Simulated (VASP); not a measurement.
Sn3Br, 4 atoms in the cell. Symmetry: Pm-3m, No. 221, cubic system. The conventional cell has a = 4.854 Å, b = 4.854 Å, c = 4.854 Å, α = 90.00°, β = 90.00°, γ = 90.00°. Within 4.5 Å of Sn (site symmetry 4/mmm) lie 8 Sn at 3.43 Å and 4 Br at 3.43 Å. Br (site symmetry m-3m) has 12 Sn at 3.43 Å within 4.5 Å. 

| Item | Value |
| --- | --- |
| Program | VASP 6.6.1 |
| Task | single point |
| Functional | PBE |
| Potentials or basis | VASP PAW PBE potentials, release 64 (Sn_d, Br) |
| Cutoff | 500 eV |
| k mesh | 10 × 10 × 10, shifted |
| Occupations | gaussian, width 0.1 eV |
| Spin | no spin polarisation |
| Dipole correction | no |
| Further INCAR settings | ALGO = Normal; EDIFF = 1e-06; NBANDS = 32 |

Potentials or basis: VASP PAW PBE potentials, release 64 (Sn_d, Br).

Run with:

```bash
$ cat potpaw_PBE.64/Sn_d/POTCAR potpaw_PBE.64/Br/POTCAR > POTCAR
$ mpirun -np 1 vasp_std > vasp.out
```

Hardware: 1 thread of Intel Xeon 8481C, on a shared host.

**Question.** Estimate the wall time of this run.

**Answer.** It took 73 s on 1 thread of Intel Xeon 8481C, on a shared host, peak memory 0.26 GiB. Counts: scf iterations 12, k points 35.
